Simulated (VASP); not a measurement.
# Fe (Fd-3m) in VASP: further runs, part 2 of 2

VASP 6.6.1.

### 3 Single point, PBE (volume scaled by 1.12)

Contents of INCAR:

```
SYSTEM = Fe
PREC     = Accurate       ! precision mode
ENCUT    = 520            ! plane-wave cutoff, eV
EDIFF    = 1E-7           ! SCF threshold, eV
ISMEAR   = -1             ! smearing method
SIGMA    = 0.1            ! smearing width, eV
LREAL    = .False.        ! projectors in reciprocal space
LASPH    = .True.         ! aspherical terms in the spheres
NELM     = 100            ! most SCF steps
ALGO     = Normal         ! electronic algorithm
ISIF     = 2              ! what is computed and relaxed
LWAVE    = .False.        ! write WAVECAR
LCHARG   = .False.        ! write CHGCAR
GGA      = PE             ! functional
NBANDS   = 15             ! bands
```

Contents of KPOINTS:

```
Automatic mesh
0
Gamma
  13 13 13
  0 0 0
```

Contents of POSCAR:

```
Fe
1.0
    0.0000000000      2.5316517978      2.5316517978
    2.5316517978      0.0000000000      2.5316517978
    2.5316517978      2.5316517978      0.0000000000
Fe
2
Direct
    0.1250000000      0.1250000000      0.1250000000
    0.8750000000      0.8750000000      0.8750000000
```

Potentials or basis: VASP PAW PBE potentials, release 64 (Fe).

Started as:

```bash
> cat potpaw_PBE.64/Fe/POTCAR > POTCAR
> mpirun -np 1 vasp_std > vasp.out
```

OUTCAR:

```text
SYSTEM = Fe
   PREC = Accurate
   ENCUT = 520
   EDIFF = 1E-7
   ISMEAR = -1
   LREAL = .False.
   LASPH = .True.
   NELM = 100
   ISIF = 2
   GGA = PE

 ion  position               nearest neighbor table
   1  0.125  0.125  0.125-   2 2.19   2 2.19   2 2.19   2 2.19
   2  0.875  0.875  0.875-   1 2.19   1 2.19   1 2.19   1 2.19

  LATTYP: Found a face centered cubic cell.
 ALAT       =     5.0633035956

  Lattice vectors:

 A1 = (   0.0000000000,   2.5316517978,   2.5316517978)
 A2 = (   2.5316517978,   0.0000000000,   2.5316517978)
 A3 = (   2.5316517978,   2.5316517978,   0.0000000000)

Analysis of symmetry for initial positions (statically):
=====================================================================
 Subroutine PRICEL returns:
 Original cell was already a primitive cell.

 Routine SETGRP: Setting up the symmetry group for a
 face centered cubic supercell.

 Subroutine GETGRP returns: Found 48 space group operations
 (whereof 12 operations were pure point group operations)
 out of a pool of 48 trial point group operations.

The static configuration has the point symmetry D_3d.
 The point group associated with its full space group is O_h .

Analysis of symmetry for dynamics (positions and initial velocities):
=====================================================================
 Subroutine PRICEL returns:
 Original cell was already a primitive cell.

 Routine SETGRP: Setting up the symmetry group for a
 face centered cubic supercell.

 Subroutine GETGRP returns: Found 48 space group operations
 (whereof 12 operations were pure point group operations)
 out of a pool of 48 trial point group operations.

The dynamic configuration has the point symmetry D_3d.
 The point group associated with its full space group is O_h .

 Subroutine INISYM returns: Found 48 space group operations
 (whereof 12 operations are pure point group operations),
 and found     1 'primitive' translations

----------------------------------------------------------------------------------------

                                     Primitive cell

  volume of cell :      32.4520

  direct lattice vectors                    reciprocal lattice vectors
     0.000000000  2.531651798  2.531651798    -0.197499514  0.197499514  0.197499514
     2.531651798  0.000000000  2.531651798     0.197499514 -0.197499514  0.197499514
     2.531651798  2.531651798  0.000000000     0.197499514  0.197499514 -0.197499514

  length of vectors
     3.580296308  3.580296308  3.580296308     0.342079193  0.342079193  0.342079193

  position of ions in fractional coordinates (direct lattice)
     0.125000000  0.125000000  0.125000000
     0.875000000  0.875000000  0.875000000

  ion indices of the primitive-cell ions
   primitive index   ion index
                 1           1
                 2           2

----------------------------------------------------------------------------------------

 KPOINTS: Automatic mesh

Automatic generation of k-mesh.
 Grid dimensions read from file:
 generate k-points for:   13   13   13

 Generating k-lattice:

  Cartesian coordinates                     Fractional coordinates (reciprocal lattice)
    -0.015192270  0.015192270  0.015192270     0.076923077  0.000000000  0.000000000
     0.015192270 -0.015192270  0.015192270     0.000000000  0.076923077  0.000000000
     0.015192270  0.015192270 -0.015192270     0.000000000  0.000000000  0.076923077

  Length of vectors
     0.026313784  0.026313784  0.026313784

  Shift w.r.t. Gamma in fractional coordinates (k-lattice)
     0.000000000  0.000000000  0.000000000

 Subroutine IBZKPT returns following result:
 ===========================================

 Found     84 irreducible k-points:

 Following reciprocal coordinates:
            Coordinates               Weight
  0.000000  0.000000  0.000000      1.000000
  0.076923  0.000000  0.000000      8.000000
  0.153846  0.000000  0.000000      8.000000
  0.230769  0.000000  0.000000      8.000000
  0.307692  0.000000  0.000000      8.000000
  0.384615  0.000000  0.000000      8.000000
[... 16 lines left out ...]
  0.384615  0.153846  0.000000     24.000000
  0.461538  0.153846  0.000000     24.000000
 [... further k-points ...]
   k-points           NKPTS =     84   k-points in BZ     NKDIM =     84   number of bands    NBANDS=     15
   number of dos      NEDOS =    301   number of ions     NIONS =      2
   total plane-waves  NPLWV =  21952
   dimension x,y,z NGX =    28 NGY =   28 NGZ =   28
   dimension x,y,z NGXF=    56 NGYF=   56 NGZF=   56
   ions per type =               2
   NGX,Y,Z   is equivalent  to a cutoff of  13.00, 13.00, 13.00 a.u.
   NGXF,Y,Z  is equivalent  to a cutoff of  26.00, 26.00, 26.00 a.u.
 SYSTEM =  Fe
   PREC   = accura    normal or accurate (medium, high low for compatibility)
   ISTART =      0    job   : 0-new  1-cont  2-samecut
   ICHARG =      2    charge: 1-file 2-atom 10-const
   ISPIN  =      1    spin polarized calculation?
   LNONCOLLINEAR =      F non collinear calculations
   LSORBIT =      F    spin-orbit coupling
   LASPH  =      T    aspherical Exc in radial PAW
   ENCUT  =  520.0 eV  38.22 Ry    6.18 a.u.   6.66  6.66  6.66*2*pi/ulx,y,z
   NELM   =    100;   NELMIN=  2; NELMDL= -5     # of ELM steps
   EDIFF  = 0.1E-06   stopping-criterion for ELM
   LREAL  =      F    real-space projection
   EDIFFG = 0.1E-05   stopping-criterion for IOM
   NSW    =      0    number of steps for IOM
   IBRION =     -1    ionic relax: 0-MD 1-quasi-New 2-CG
   NFREE  =      0    steps in history (QN), initial steepest desc. (CG)
   ISIF   =      2    stress and relaxation
   ISYM   =      2    0-nonsym 1-usesym 2-fastsym
   POTIM  = 0.5000    time-step for ionic-motion
   TEBEG  =    0.0;   TEEND  =   0.0 temperature during run
   PSTRESS=    0.0 pullay stress
   NELECT =      16.0000    total number of electrons
   NUPDOWN=      -1.0000    fix difference up-down
   EMIN   =  10.00;   EMAX   =-10.00  energy-range for DOS
   EFERMI =   0.00;   METHOD = LEGACY
   ISMEAR =    -1;   SIGMA  =   0.10  broadening in eV -4-tet -1-fermi 0-gaus
   EFERMI_NEDOS =   21; number of points for ismear=-14 and -15
   IALGO  =     38    algorithm
   IMIX   =      4    mixing-type and parameters
     AMIX     =   0.40;   BMIX     =  1.00
     AMIX_MAG =   1.60;   BMIX_MAG =  1.00
  volume/ion in A,a.u.               =      16.23       109.50
  Fermi-wavevector in a.u.,A,eV,Ry     =   1.293305  2.443991 22.757608  1.672637
  Thomas-Fermi vector in A             =   2.424959
   LORBIT       =      0    0 simple, 1 ext, 2 COOP (PROOUT), +10 PAW based schemes
   GGA     = PE    functional components
   LHFCALC =     F    Hartree Fock is set to
   AEXX    =    0.0000 exact exchange contribution
   IVDW    =     0    specifies the selected vdW correction
   LEPSILON=     F    determine dielectric tensor
   LRPA    =     F    only Hartree local field effects (RPA)
 non-spin polarized calculation
  energy-cutoff  :      520.00
  volume of cell :       32.45
 maximum number of plane-waves:       895
   NGX = 13   NGY = 13   NGZ = 13

 number of electron      16.0000010 magnetization

 Free energy of the ion-electron system (eV)
  ---------------------------------------------------
  ext. energy  EPLUGINS =         0.00000000
  ---------------------------------------------------
  free energy    TOTEN  =       -13.84940463 eV

  energy without entropy =      -13.75245085  energy(sigma->0) =      -13.80092774

 E-fermi :   2.6929     XC(G=0): -10.9373

 val. band max:        2.6722709046   @ k =  -0.1538   0.1538   0.0000
 cond. band min:       2.7011944092   @ k =   0.2308   0.2308   0.0000
 fundamental gap:      0.0289235046
 Fermi energy:         2.6929048168

 k-point     1 :       0.0000    0.0000    0.0000
  band No.  band energies     occupation
      1      -3.4374      2.00000
      2       0.3538      2.00000
      3       0.3538      2.00000
      4       0.5450      2.00000
      5       0.5450      2.00000
      6       0.5450      2.00000
      7       2.3459      1.93965
      8       2.3459      1.93965
      9       2.3459      1.93965
     10       3.7137      0.00007
     11       3.7137      0.00007
     12      15.8091      0.00000
     13      15.8091      0.00000
     14      15.8091      0.00000
[... 401 lines left out ...]
      2      -0.0936      2.00000
      3       0.5270      2.00000
      4       0.5380      2.00000
      5       0.7760      2.00000
      6       1.0687      2.00000
      7       1.6311      1.99995
      8       2.7816      0.58368
      9       2.7936      0.53533
     10       3.4448      0.00108
     11       3.7613      0.00005
     12       5.5784      0.00000
     13      10.6856      0.00000
     14      10.8336      0.00000
     15      13.8521      0.00000

 [... further k-points ...]
[... 5 lines left out ...]
  --------------------------------------------------------------------------------------
  -------------------------------------------------------------------------------------
  Total       -2.8673386     -2.8673386     -2.8673386     -0.0000000     -0.0000000      0.0000000
  in kB     -141.5623134   -141.5623134   -141.5623134     -0.0000000     -0.0000000      0.0000000
  external PRESSURE =    -141.5623134 kB  Pullay stress =       0.0000000 kB

 VOLUME and BASIS-vectors are now :
 -----------------------------------------------------------------------------
  energy-cutoff  :      520.00
  volume of cell :       32.45
      direct lattice vectors                 reciprocal lattice vectors
     0.000000000  2.531651798  2.531651798    -0.197499514  0.197499514  0.197499514
     2.531651798  0.000000000  2.531651798     0.197499514 -0.197499514  0.197499514
     2.531651798  2.531651798  0.000000000     0.197499514  0.197499514 -0.197499514

 POSITION                                       TOTAL-FORCE (eV/Angst)
 -----------------------------------------------------------------------------------
      0.63291      0.63291      0.63291         0.000000      0.000000      0.000000
      4.43039      4.43039      4.43039        -0.000000     -0.000000     -0.000000
 -----------------------------------------------------------------------------------
    total drift:                                0.000000     -0.000000     -0.000000

  FREE ENERGIE OF THE ION-ELECTRON SYSTEM (eV)
  ---------------------------------------------------
  free  energy   TOTEN  =       -13.8494046332 eV

  energy  without entropy=      -13.7524508550  energy(sigma->0) =      -13.80092774
```

It used 31 s of CPU time on 1 thread of Intel Xeon 6975P-C (shared host).

Results:

| Property | Result |
| --- | --- |
| Free energy | -13.8494 eV |
| Pressure | -14.2 GPa |
| Band gap on the k mesh | zero (band 8 reaches 3.01 eV, above the bottom of band 9 at 2.33 eV) |

Levels at points of the mesh, in eV from the Fermi level:
```csv
k point,band 6,band 7,band 8,band 9,band 10,band 11
"(0.00, 0.00, 0.00)",-2.15,-0.35,-0.35,-0.35,1.02,1.02
```

Caveat: the run has no spin polarisation. Spin polarisation is off, so any magnetic state and its effect on volume and gap are missing.
